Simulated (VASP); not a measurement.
# Si2Ni (fluorite type) (Fm-3m) in VASP: a series of runs

The runs below take Si2Ni (fluorite type) through single point, with PBE.

Everything below comes from runs of VASP 6.6.1. Logs are shortened: lines on timing, memory, paths and dates and some standing lists are left out, and cuts for length are marked.

## Step 1: The cell of the first run

It takes space group Fm-3m (No. 225, cubic). The conventional cell has a = 5.217 Å, b = 5.217 Å, c = 5.217 Å, α = 90.00°, β = 90.00°, γ = 90.00°. Within 3.0 Å of Ni (site symmetry m-3m) lie 8 Si at 2.26 Å. Within 3.0 Å of Si (site symmetry -43m) lie 4 Ni at 2.26 Å and 6 Si at 2.61 Å.

## Step 2: Single point, PBE (11.83 Å³/atom)

Input file INCAR:

```
SYSTEM = Si2Ni
ALGO = Normal ; EDIFF = 1E-6
ENCUT = 600 ; GGA = PE
GGA_COMPAT = .False. ; ISIF = 2
ISMEAR = -1 ; LASPH = .True.
LCHARG = .True. ; LELF = .True.
LREAL = .False. ; LVHAR = .True.
LWAVE = .False. ; NBANDS = 16
NELM = 120 ; PREC = Accurate
SIGMA = 0.05
```

Input file KPOINTS:

```
k-points
0
Gamma
  10 10 10
  0 0 0
```

Input file POSCAR:

```
Si2Ni
1.0
    0.0000000000      2.6085486128      2.6085486128
    2.6085486128      0.0000000000      2.6085486128
    2.6085486128      2.6085486128      0.0000000000
Ni Si
1 2
Direct
    0.0000000000      0.0000000000      0.0000000000
    0.2500000000      0.2500000000      0.2500000000
    0.7500000000      0.7500000000      0.7500000000
```

Potentials or basis: VASP PAW PBE potentials, release 64 (Ni, Si).

On the command line:

```console
> cat potpaw_PBE.64/Ni/POTCAR potpaw_PBE.64/Si/POTCAR > POTCAR
> mpirun -np 1 vasp_std > vasp.out
```

OUTCAR:

```text
SYSTEM = Si2Ni
   EDIFF = 1E-6
   ENCUT = 600
   GGA = PE
   ISIF = 2
   ISMEAR = -1
   LASPH = .True.
   LREAL = .False.
   NELM = 120
   PREC = Accurate

 ion  position               nearest neighbor table
   1  0.000  0.000  0.000-   3 2.26   3 2.26   3 2.26   2 2.26   3 2.26   2 2.26   2 2.26   2 2.26

   2  0.250  0.250  0.250-   1 2.26   1 2.26   1 2.26   1 2.26   3 2.61   3 2.61   3 2.61   3 2.61
                             3 2.61   3 2.61
   3  0.750  0.750  0.750-   1 2.26   1 2.26   1 2.26   1 2.26   2 2.61   2 2.61   2 2.61   2 2.61
                             2 2.61   2 2.61

  LATTYP: Found a face centered cubic cell.
 ALAT       =     5.2170972256

  Lattice vectors:

 A1 = (   0.0000000000,   2.6085486128,   2.6085486128)
 A2 = (   2.6085486128,   0.0000000000,   2.6085486128)
 A3 = (   2.6085486128,   2.6085486128,   0.0000000000)

Analysis of symmetry for initial positions (statically):
=====================================================================
 Subroutine PRICEL returns:
 Original cell was already a primitive cell.

 Routine SETGRP: Setting up the symmetry group for a
 face centered cubic supercell.

 Subroutine GETGRP returns: Found 48 space group operations
 (whereof 48 operations were pure point group operations)
 out of a pool of 48 trial point group operations.

The static configuration has the point symmetry O_h .

Analysis of symmetry for dynamics (positions and initial velocities):
=====================================================================
 Subroutine PRICEL returns:
 Original cell was already a primitive cell.

 Routine SETGRP: Setting up the symmetry group for a
 face centered cubic supercell.

 Subroutine GETGRP returns: Found 48 space group operations
 (whereof 48 operations were pure point group operations)
 out of a pool of 48 trial point group operations.

The dynamic configuration has the point symmetry O_h .

 Subroutine INISYM returns: Found 48 space group operations
 (whereof 48 operations are pure point group operations),
 and found     1 'primitive' translations

----------------------------------------------------------------------------------------

                                     Primitive cell

  volume of cell :      35.4999

  direct lattice vectors                    reciprocal lattice vectors
     0.000000000  2.608548613  2.608548613    -0.191677471  0.191677471  0.191677471
     2.608548613  0.000000000  2.608548613     0.191677471 -0.191677471  0.191677471
     2.608548613  2.608548613  0.000000000     0.191677471  0.191677471 -0.191677471

  length of vectors
     3.689044826  3.689044826  3.689044826     0.331995118  0.331995118  0.331995118

  position of ions in fractional coordinates (direct lattice)
     0.000000000  0.000000000  0.000000000
     0.250000000  0.250000000  0.250000000
     0.750000000  0.750000000  0.750000000

  ion indices of the primitive-cell ions
   primitive index   ion index
                 1           1
                 2           2
                 3           3

----------------------------------------------------------------------------------------

 KPOINTS: k-points

Automatic generation of k-mesh.
 Grid dimensions read from file:
 generate k-points for:   10   10   10

 Generating k-lattice:

  Cartesian coordinates                     Fractional coordinates (reciprocal lattice)
    -0.019167747  0.019167747  0.019167747     0.100000000  0.000000000  0.000000000
     0.019167747 -0.019167747  0.019167747     0.000000000  0.100000000  0.000000000
     0.019167747  0.019167747 -0.019167747     0.000000000  0.000000000  0.100000000

  Length of vectors
     0.033199512  0.033199512  0.033199512

  Shift w.r.t. Gamma in fractional coordinates (k-lattice)
     0.000000000  0.000000000  0.000000000

 Subroutine IBZKPT returns following result:
 ===========================================

 Found     47 irreducible k-points:

 Following reciprocal coordinates:
            Coordinates               Weight
  0.000000  0.000000  0.000000      1.000000
  0.100000  0.000000  0.000000      8.000000
  0.200000  0.000000  0.000000      8.000000
  0.300000  0.000000  0.000000      8.000000
  0.400000  0.000000  0.000000      8.000000
  0.500000  0.000000  0.000000      4.000000
[... 16 lines left out ...]
  0.300000  0.300000  0.000000      6.000000
  0.400000  0.300000  0.000000     24.000000
 [... further k-points ...]
   k-points           NKPTS =     47   k-points in BZ     NKDIM =     47   number of bands    NBANDS=     16
   number of dos      NEDOS =    301   number of ions     NIONS =      3
   total plane-waves  NPLWV =  27000
   dimension x,y,z NGX =    30 NGY =   30 NGZ =   30
   dimension x,y,z NGXF=    60 NGYF=   60 NGZF=   60
   ions per type =               1   2
   NGX,Y,Z   is equivalent  to a cutoff of  13.52, 13.52, 13.52 a.u.
   NGXF,Y,Z  is equivalent  to a cutoff of  27.04, 27.04, 27.04 a.u.
 SYSTEM =  Si2Ni
   PREC   = accura    normal or accurate (medium, high low for compatibility)
   ISTART =      0    job   : 0-new  1-cont  2-samecut
   ICHARG =      2    charge: 1-file 2-atom 10-const
   ISPIN  =      1    spin polarized calculation?
   LNONCOLLINEAR =      F non collinear calculations
   LSORBIT =      F    spin-orbit coupling
   LASPH  =      T    aspherical Exc in radial PAW
   ENCUT  =  600.0 eV  44.10 Ry    6.64 a.u.   7.37  7.37  7.37*2*pi/ulx,y,z
   NELM   =    120;   NELMIN=  2; NELMDL= -5     # of ELM steps
   EDIFF  = 0.1E-05   stopping-criterion for ELM
   LREAL  =      F    real-space projection
   EDIFFG = 0.1E-04   stopping-criterion for IOM
   NSW    =      0    number of steps for IOM
   IBRION =     -1    ionic relax: 0-MD 1-quasi-New 2-CG
   NFREE  =      0    steps in history (QN), initial steepest desc. (CG)
   ISIF   =      2    stress and relaxation
   ISYM   =      2    0-nonsym 1-usesym 2-fastsym
   POTIM  = 0.5000    time-step for ionic-motion
   TEBEG  =    0.0;   TEEND  =   0.0 temperature during run
   PSTRESS=    0.0 pullay stress
   NELECT =      18.0000    total number of electrons
   NUPDOWN=      -1.0000    fix difference up-down
   EMIN   =  10.00;   EMAX   =-10.00  energy-range for DOS
   EFERMI =   0.00;   METHOD = LEGACY
   ISMEAR =    -1;   SIGMA  =   0.05  broadening in eV -4-tet -1-fermi 0-gaus
   EFERMI_NEDOS =   21; number of points for ismear=-14 and -15
   IALGO  =     38    algorithm
   IMIX   =      4    mixing-type and parameters
     AMIX     =   0.40;   BMIX     =  1.00
     AMIX_MAG =   1.60;   BMIX_MAG =  1.00
  volume/ion in A,a.u.               =      11.83        79.85
  Fermi-wavevector in a.u.,A,eV,Ry     =   1.305439  2.466923 23.186670  1.704172
  Thomas-Fermi vector in A             =   2.436308
   LORBIT       =      0    0 simple, 1 ext, 2 COOP (PROOUT), +10 PAW based schemes
   GGA     = PE    functional components
   LHFCALC =     F    Hartree Fock is set to
   AEXX    =    0.0000 exact exchange contribution
   IVDW    =     0    specifies the selected vdW correction
   LEPSILON=     F    determine dielectric tensor
   LRPA    =     F    only Hartree local field effects (RPA)
 non-spin polarized calculation
  energy-cutoff  :      600.00
  volume of cell :       35.50
 maximum number of plane-waves:      1243
 NGX is ok and might be reduce to    30

 number of electron      18.0000001 magnetization

 Free energy of the ion-electron system (eV)
  ---------------------------------------------------
  ext. energy  EPLUGINS =         0.00000000
  ---------------------------------------------------
  free energy    TOTEN  =       -17.03582624 eV

  energy without entropy =      -17.02668007  energy(sigma->0) =      -17.03125315

 E-fermi :  12.2587     XC(G=0): -12.0852

 val. band max:       12.2447098856   @ k =   0.2000   0.0000   0.0000
 cond. band min:      12.2871500032   @ k =  -0.4000   0.4000   0.0000
 fundamental gap:      0.0424401176
 Fermi energy:        12.2587427508

 k-point     1 :       0.0000    0.0000    0.0000
  band No.  band energies     occupation
      1      -2.8017      2.00000
      2       6.1659      2.00000
      3       6.1659      2.00000
      4       6.1659      2.00000
      5       7.9654      2.00000
      6       7.9654      2.00000
[... 8 lines left out ...]
     15      17.0944      0.00000
     16      17.0944      0.00000

 k-point     2 :       0.1000    0.0000    0.0000
  band No.  band energies     occupation
      1      -2.6411      2.00000
      2       5.9024      2.00000
      3       6.2171      2.00000
      4       6.2171      2.00000
      5       7.9349      2.00000
      6       7.9349      2.00000
[... 8 lines left out ...]
     15      16.4256      0.00000
     16      16.8052      0.00000

 k-point     3 :       0.2000    0.0000    0.0000
  band No.  band energies     occupation
      1      -2.1632      2.00000
      2       5.1375      2.00000
      3       6.3483      2.00000
      4       6.3483      2.00000
      5       7.8842      2.00000
      6       7.8842      2.00000
[... 8 lines left out ...]
     15      16.8710      0.00000
     16      17.8892      0.00000

 k-point     4 :       0.3000    0.0000    0.0000
  band No.  band energies     occupation
      1      -1.3823      2.00000
      2       3.9406      2.00000
      3       6.4910      2.00000
      4       6.4910      2.00000
      5       7.9137      2.00000
      6       7.9137      2.00000
[... 8 lines left out ...]
     15      18.4251      0.00000
     16      19.5563      0.00000
[... 324 lines left out ...]
 k-point    22 :      -0.2000    0.2000    0.0000
  band No.  band energies     occupation
      1      -1.1225      2.00000
      2       4.2180      2.00000
      3       5.8182      2.00000
      4       6.8186      2.00000
      5       7.4717      2.00000
      6       8.1555      2.00000
[... 8 lines left out ...]
     15      18.7958      0.00000
     16      21.2905      0.00000

 k-point    23 :       0.3000    0.3000    0.0000
  band No.  band energies     occupation
      1      -0.9109      2.00000
      2       4.7825      2.00000
      3       6.3005      2.00000
      4       6.4743      2.00000
      5       6.4743      2.00000
      6       8.2816      2.00000
[... 8 lines left out ...]
     15      19.4731      0.00000
     16      21.6369      0.00000

 k-point    24 :       0.4000    0.3000    0.0000
  band No.  band energies     occupation
      1      -0.1576      2.00000
      2       4.2797      2.00000
      3       5.5342      2.00000
      4       6.6067      2.00000
      5       6.6285      2.00000
      6       8.2635      2.00000
[... 8 lines left out ...]
     15      21.3219      0.00000
     16      23.1870      0.00000

 [... further k-points ...]

------------------------ aborting loop because EDIFF is reached ----------------------------------------

  FORCE on cell =-STRESS in cart. coord.  units (eV):
  Direction    XX          YY          ZZ          XY          YZ          ZX
  --------------------------------------------------------------------------------------
  -------------------------------------------------------------------------------------
  Total        5.5139811      5.5139811      5.5139811     -0.0000000      0.0000000     -0.0000000
  in kB      248.8565371    248.8565371    248.8565371     -0.0000000      0.0000000     -0.0000000
  external PRESSURE =     248.8565371 kB  Pullay stress =       0.0000000 kB

 VOLUME and BASIS-vectors are now :
 -----------------------------------------------------------------------------
  energy-cutoff  :      600.00
  volume of cell :       35.50
      direct lattice vectors                 reciprocal lattice vectors
     0.000000000  2.608548613  2.608548613    -0.191677471  0.191677471  0.191677471
     2.608548613  0.000000000  2.608548613     0.191677471 -0.191677471  0.191677471
     2.608548613  2.608548613  0.000000000     0.191677471  0.191677471 -0.191677471

 POSITION                                       TOTAL-FORCE (eV/Angst)
 -----------------------------------------------------------------------------------
      0.00000      0.00000      0.00000         0.000000     -0.000000      0.000000
      1.30427      1.30427      1.30427         0.000000      0.000000      0.000000
      3.91282      3.91282      3.91282        -0.000000     -0.000000     -0.000000
 -----------------------------------------------------------------------------------
    total drift:                                0.000000     -0.000000     -0.000000

  FREE ENERGIE OF THE ION-ELECTRON SYSTEM (eV)
  ---------------------------------------------------
  free  energy   TOTEN  =       -17.0358262374 eV

  energy  without entropy=      -17.0266800689  energy(sigma->0) =      -17.03125315
```

Wall time 27 s (1 thread of Intel Xeon 8481C, shared host); peak memory 0.19 GiB.

Results:

```yaml
Free_energy: -17.0358 eV
Pressure: 24.9 GPa
Band_gap_on_the_k_mesh: zero (bands 9 and 10 overlap by 2.11 eV)
```

Caveat: the cell stands under pressure.

## Step 3: Single point, PBE (12.64 Å³/atom)

This run uses another cell than the first one, of 12.64 Å³/atom.

Input file INCAR:

```
SYSTEM = Si2Ni
PREC     = Accurate       ! precision mode
ENCUT    = 600            ! plane-wave cutoff, eV
EDIFF    = 1E-6           ! SCF threshold, eV
ISMEAR   = -1             ! smearing method
SIGMA    = 0.05           ! smearing width, eV
LREAL    = .False.        ! projectors in reciprocal space
LASPH    = .True.         ! aspherical terms in the spheres
NELM     = 120            ! most SCF steps
ALGO     = Normal         ! electronic algorithm
ISIF     = 2              ! what is computed and relaxed
LWAVE    = .False.        ! write WAVECAR
LCHARG   = .True.         ! write CHGCAR
GGA      = PE             ! functional
LELF     = .True.         ! ELF
LVHAR    = .True.       
NBANDS   = 16             ! bands
GGA_COMPAT= .False.
```

Input file KPOINTS:

```
Automatic mesh
0
Gamma
  10 10 10
  0 0 0
```

Input file POSCAR:

```
Si2Ni
1.0
    0.0000000000      2.6665352455      2.6665352455
    2.6665352455      0.0000000000      2.6665352455
    2.6665352455      2.6665352455      0.0000000000
Ni Si
1 2
Direct
    0.0000000000      0.0000000000      0.0000000000
    0.2500000000      0.2500000000      0.2500000000
    0.7500000000      0.7500000000      0.7500000000
```

Potentials or basis: VASP PAW PBE potentials, release 64 (Ni, Si).

On the command line:

```console
> cat potpaw_PBE.64/Ni/POTCAR potpaw_PBE.64/Si/POTCAR > POTCAR
> mpirun -np 1 vasp_std > vasp.out
```

Wall time 37 s (1 thread of Intel Xeon (Emerald Rapids), shared host); peak memory 0.19 GiB.

It converged, with:

- Free energy: -17.2980 eV
- Pressure: 10.4 GPa
- Band gap on the k mesh: zero (bands 9 and 10 overlap by 2.12 eV)

Levels at points of the mesh, in eV from the Fermi level:
| k point | band 6 | band 7 | band 8 | band 9 | band 10 | band 11 | band 12 | band 13 |
| --- | --- | --- | --- | --- | --- | --- | --- | --- |
| (0.00, 0.00, 0.00) | -3.80 | -0.03 | 1.70 | 1.70 | 1.70 | 2.15 | 2.15 | 2.15 |
| (0.50, 0.00, 0.00) | -3.60 | -3.60 | -1.61 | -1.61 | 1.76 | 1.76 | 1.80 | 2.80 |
| (0.50, 0.50, 0.00) | -3.88 | -3.88 | -3.70 | -3.37 | -0.42 | 1.27 | 7.65 | 8.58 |

Caveat: the cell stands under pressure.

The gap in the log of VASP goes by the Fermi energy; the results here count the filled bands.